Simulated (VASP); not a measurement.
# AlCo in VASP: single point with PBE

Aim: the single point of AlCo with PBE.

All numbers are computed with VASP 6.6.1; they aren't measurements. Logs are shortened: lines on timing, memory, paths and dates and some standing lists are left out, and cuts for length are marked.

## Step 1: The cell of the first run

The cell holds a slab with vacuum, 18 atoms: a = 2.852 Å, b = 4.033 Å, c = 30.132 Å, α = 90.00°, β = 90.00°, γ = 90.00°.

## Step 2: Single point, PBE

INCAR

```
SYSTEM = AlCo
PREC = Accurate
ENCUT = 520
EDIFF = 1E-6
ISMEAR = 1
SIGMA = 0.1
LREAL = .False.
LASPH = .True.
NELM = 120
ALGO = Normal
ISIF = 2
LWAVE = .False.
LCHARG = .True.
LDIPOL = .True.
IDIPOL = 3
DIPOL = 0.5 0.5 0.500
GGA = PE
LELF = .True.
LVHAR = .True.
LVACPOTAV = .True.
NBANDS = 69
GGA_COMPAT = .False.
NELMDL = -8
```

KPOINTS

```
regular mesh
0
Gamma
  9 7 1
  0 0 0
```

POSCAR

```
AlCo
1.0
    2.8517131177      0.0000000000      0.0000000000
    0.0000000000      4.0329313207      0.0000000000
    0.0000000000      0.0000000000     30.1316961588
Co Al
9 9
Direct
    0.0000000000      0.0000000000      0.2354000152
    0.0000000000      0.5000000000      0.2998992581
    0.0000000000      0.0000000000      0.3665964843
    0.0000000000      0.5000000000      0.4332796234
    0.0000000000      0.0000000000      0.5000002538
    0.0000000000      0.5000000000      0.5667208492
    0.0000000000      0.0000000000      0.6334038451
    0.0000000000      0.5000000000      0.7001010704
    0.0000000000      0.0000000000      0.7646002823
    0.5000000000      0.5000000000      0.2288718353
    0.5000000000      0.0000000000      0.2991892838
    0.5000000000      0.5000000000      0.3658492114
    0.5000000000      0.0000000000      0.4329996650
    0.5000000000      0.5000000000      0.5000002431
    0.5000000000      0.0000000000      0.5670007729
    0.5000000000      0.5000000000      0.6341511842
    0.5000000000      0.0000000000      0.7008110071
    0.5000000000      0.5000000000      0.7711284715
```

Potentials or basis: VASP PAW PBE potentials, release 64 (Co, Al).

The run is started by

```
$ cat potpaw_PBE.64/Co/POTCAR potpaw_PBE.64/Al/POTCAR > POTCAR
$ mpirun -np 1 vasp_std > vasp.out
```

OUTCAR:

```text
SYSTEM = AlCo
   PREC = Accurate
   ENCUT = 520
   EDIFF = 1E-6
   ISMEAR = 1
   LREAL = .False.
   LASPH = .True.
   NELM = 120
   ISIF = 2
   GGA = PE
   NELMDL = -8

 ion  position               nearest neighbor table
   1  0.000  0.000  0.235-  11 2.39  11 2.39  10 2.48  10 2.48  10 2.48  10 2.48   2 2.80   2 2.80

   2  0.000  0.500  0.300-  12 2.45  12 2.45  11 2.47  11 2.47  11 2.47  11 2.47  10 2.57  10 2.57
                             1 2.80   1 2.80   3 2.85   3 2.85
   3  0.000  0.000  0.367-  13 2.46  13 2.46  12 2.47  12 2.47  12 2.47  12 2.47  11 2.48  11 2.48
                             4 2.85   4 2.85   2 2.85   2 2.85
   4  0.000  0.500  0.433-  14 2.46  14 2.46  13 2.47  13 2.47  13 2.47  13 2.47  12 2.48  12 2.48
                             3 2.85   3 2.85   5 2.85   5 2.85
   5  0.000  0.000  0.500-  14 2.47  14 2.47  14 2.47  14 2.47  15 2.47  15 2.47  13 2.47  13 2.47
                             6 2.85   6 2.85   4 2.85   4 2.85
   6  0.000  0.500  0.567-  14 2.46  14 2.46  15 2.47  15 2.47  15 2.47  15 2.47  16 2.48  16 2.48
                             7 2.85   7 2.85   5 2.85   5 2.85
   7  0.000  0.000  0.633-  15 2.46  15 2.46  16 2.47  16 2.47  16 2.47  16 2.47  17 2.48  17 2.48
                             6 2.85   6 2.85   8 2.85   8 2.85
   8  0.000  0.500  0.700-  16 2.45  16 2.45  17 2.47  17 2.47  17 2.47  17 2.47  18 2.57  18 2.57
                             9 2.80   9 2.80   7 2.85   7 2.85
   9  0.000  0.000  0.765-  17 2.39  17 2.39  18 2.48  18 2.48  18 2.48  18 2.48   8 2.80   8 2.80
[... 4 lines left out ...]
                            12 2.85  12 2.85  10 2.92  10 2.92
  12  0.500  0.500  0.366-   2 2.45   2 2.45   3 2.47   3 2.47   3 2.47   3 2.47   4 2.48   4 2.48
                            11 2.85  11 2.85  13 2.86  13 2.86
  13  0.500  0.000  0.433-   3 2.46   3 2.46   4 2.47   4 2.47   4 2.47   4 2.47   5 2.47   5 2.47
                            14 2.85  14 2.85  12 2.86  12 2.86
  14  0.500  0.500  0.500-   6 2.46   6 2.46   4 2.46   4 2.46   5 2.47   5 2.47   5 2.47   5 2.47
                            15 2.85  15 2.85  13 2.85  13 2.85
  15  0.500  0.000  0.567-   7 2.46   7 2.46   6 2.47   6 2.47   6 2.47   6 2.47   5 2.47   5 2.47
                            14 2.85  14 2.85  16 2.86  16 2.86
  16  0.500  0.500  0.634-   8 2.45   8 2.45   7 2.47   7 2.47   7 2.47   7 2.47   6 2.48   6 2.48
                            17 2.85  17 2.85  15 2.86  15 2.86
  17  0.500  0.000  0.701-   9 2.39   9 2.39   8 2.47   8 2.47   8 2.47   8 2.47   7 2.48   7 2.48
                            16 2.85  16 2.85  18 2.92  18 2.92
  18  0.500  0.500  0.771-   9 2.48   9 2.48   9 2.48   9 2.48   8 2.57   8 2.57  17 2.92  17 2.92

  LATTYP: Found a simple orthorhombic cell.
 ALAT       =     2.8517131177
 B/A-ratio  =     1.4142135461
 C/A-ratio  =    10.5661737051

  Lattice vectors:

 A1 = (   2.8517131177,   0.0000000000,   0.0000000000)
[... 171 lines left out ...]
   ISMEAR =     1;   SIGMA  =   0.10  broadening in eV -4-tet -1-fermi 0-gaus
   EFERMI_NEDOS =   21; number of points for ismear=-14 and -15
   IALGO  =     38    algorithm
   IMIX   =      4    mixing-type and parameters
     AMIX     =   0.40;   BMIX     =  1.00
     AMIX_MAG =   1.60;   BMIX_MAG =  1.00
  volume/ion in A,a.u.               =      19.25       129.92
  Fermi-wavevector in a.u.,A,eV,Ry     =   1.109940  2.097482 16.761913  1.231966
  Thomas-Fermi vector in A             =   2.246485
   LORBIT       =      0    0 simple, 1 ext, 2 COOP (PROOUT), +10 PAW based schemes
   GGA     = PE    functional components
   LHFCALC =     F    Hartree Fock is set to
   AEXX    =    0.0000 exact exchange contribution
   IVDW    =     0    specifies the selected vdW correction
   LEPSILON=     F    determine dielectric tensor
   LRPA    =     F    only Hartree local field effects (RPA)
 non-spin polarized calculation
 Methfessel and Paxton  Order N= 1 SIGMA  =   0.10
  energy-cutoff  :      520.00
  volume of cell :      346.54
 maximum number of plane-waves:      9379
 NGX is ok and might be reduce to    24
   NGX = 11   NGY = 15   NGZ =113

 number of electron     107.9999981 magnetization

 dipolmoment           0.000000      0.000000     -0.000344 electrons x Angstroem

 Free energy of the ion-electron system (eV)
  ---------------------------------------------------
  ext. energy  EPLUGINS =         0.00000000
  ---------------------------------------------------
  free energy    TOTEN  =      -104.83545902 eV

  energy without entropy =     -104.83300331  energy(sigma->0) =     -104.83464045

 E-fermi :   4.3781     XC(G=0):  -8.0752

 val. band max:        4.3615530529   @ k =   0.4444   0.2857   0.0000
 cond. band min:       4.3869141886   @ k =   0.0000   0.0000   0.0000
 fundamental gap:      0.0253611357
 Fermi energy:         4.3781318947

 k-point     1 :       0.0000    0.0000    0.0000
  band No.  band energies     occupation
      1      -6.4813      2.00000
      2      -6.0735      2.00000
      3      -5.5036      2.00000
      4      -4.7792      2.00000
      5      -3.9338      2.00000
      6      -2.9874      2.00000
[... 1369 lines left out ...]
     65       7.1564      0.00000
     66       7.2338      0.00000
 [bands above 66 left out]

------------------------ aborting loop because EDIFF is reached ----------------------------------------

  FORCE on cell =-STRESS in cart. coord.  units (eV):
  Direction    XX          YY          ZZ          XY          YZ          ZX
  --------------------------------------------------------------------------------------
  -------------------------------------------------------------------------------------
  Total       -5.4507732     -3.2573438      0.2188853     -0.0000000      0.0000000      0.0000000
  in kB      -25.2010396    -15.0599643      1.0119918     -0.0000000      0.0000000      0.0000000
  external PRESSURE =     -13.0830040 kB  Pullay stress =       0.0000000 kB

 VOLUME and BASIS-vectors are now :
 -----------------------------------------------------------------------------
  energy-cutoff  :      520.00
  volume of cell :      346.54
      direct lattice vectors                 reciprocal lattice vectors
     2.851713118  0.000000000  0.000000000     0.350666410  0.000000000  0.000000000
     0.000000000  4.032931321  0.000000000     0.000000000  0.247958599  0.000000000
     0.000000000  0.000000000 30.131696159     0.000000000  0.000000000  0.033187644

 POSITION                                       TOTAL-FORCE (eV/Angst)
 -----------------------------------------------------------------------------------
      0.00000      0.00000      7.09300         0.000000      0.000000     -0.022977
      0.00000      2.01647      9.03647        -0.000000      0.000000      0.017778
      0.00000      0.00000     11.04617         0.000000      0.000000      0.009691
      0.00000      2.01647     13.05545         0.000000     -0.000000     -0.002567
      0.00000      0.00000     15.06586         0.000000      0.000000     -0.000000
      0.00000      2.01647     17.07626         0.000000     -0.000000      0.002567
[... 10 lines left out ...]
      1.42586      0.00000     21.11662         0.000000      0.000000      0.012682
      1.42586      2.01647     23.23541         0.000000      0.000000      0.008328
 -----------------------------------------------------------------------------------
    total drift:                               -0.000000      0.000000     -0.030056

  FREE ENERGIE OF THE ION-ELECTRON SYSTEM (eV)
  ---------------------------------------------------
  free  energy   TOTEN  =      -104.8354590171 eV

  energy  without entropy=     -104.8330033059  energy(sigma->0) =     -104.83464045

 vacuum level on the upper side and lower side of the slab         9.226         9.232
```

OSZICAR:

```text
N       E                     dE             d eps       ncg     rms          rms(c)
DAV:   1     0.808543833071E+03    0.80854E+03   -0.44240E+04  2768   0.155E+03
DAV:   2    -0.422775401615E+02   -0.85082E+03   -0.82046E+03  2770   0.367E+02
DAV:   3    -0.116678977776E+03   -0.74401E+02   -0.68512E+02  3013   0.147E+02
[... 26 lines left out ...]
DAV:  30    -0.104835441813E+03   -0.66646E-04   -0.40588E-06  2323   0.115E-02    0.328E-03
DAV:  31    -0.104835454055E+03   -0.12242E-04   -0.86250E-07  1966   0.662E-03    0.250E-03
DAV:  32    -0.104835456060E+03   -0.20054E-05   -0.13676E-07  1693   0.183E-03    0.159E-03
DAV:  33    -0.104835458343E+03   -0.22826E-05   -0.12382E-07  1722   0.203E-03    0.634E-04
DAV:  34    -0.104835459017E+03   -0.67400E-06   -0.56240E-08  1696   0.104E-03
   1 F= -.10483546E+03 E0= -.10483464E+03  d E =-.245571E-02
```

Wall time 26 min (1 thread of Oxide Virtual Turin-like, shared host); peak memory 0.56 GiB.

What came out:

* Free energy: -104.8355 eV
* Largest force: 0.023 eV/Å
* Band gap on the k mesh: zero (bands 54 and 55 overlap by 1.17 eV)

Forces on the atoms (eV/Å):
```
Co   0.000  0.000 -0.023
Co   0.000  0.000  0.018
Co   0.000  0.000  0.010
Co   0.000  0.000 -0.003
Co   0.000  0.000  0.000
Co   0.000  0.000  0.003
Co   0.000  0.000 -0.010
Co   0.000  0.000 -0.018
Co   0.000  0.000  0.023
Al   0.000  0.000 -0.008
Al   0.000  0.000 -0.013
Al   0.000  0.000  0.014
Al   0.000  0.000  0.007
Al   0.000  0.000  0.000
Al   0.000  0.000 -0.007
Al   0.000  0.000 -0.014
Al   0.000  0.000  0.013
Al   0.000  0.000  0.008
```

Caveat: the run has no spin polarisation.

The gap in the log of VASP goes by the Fermi energy; the results here count the filled bands.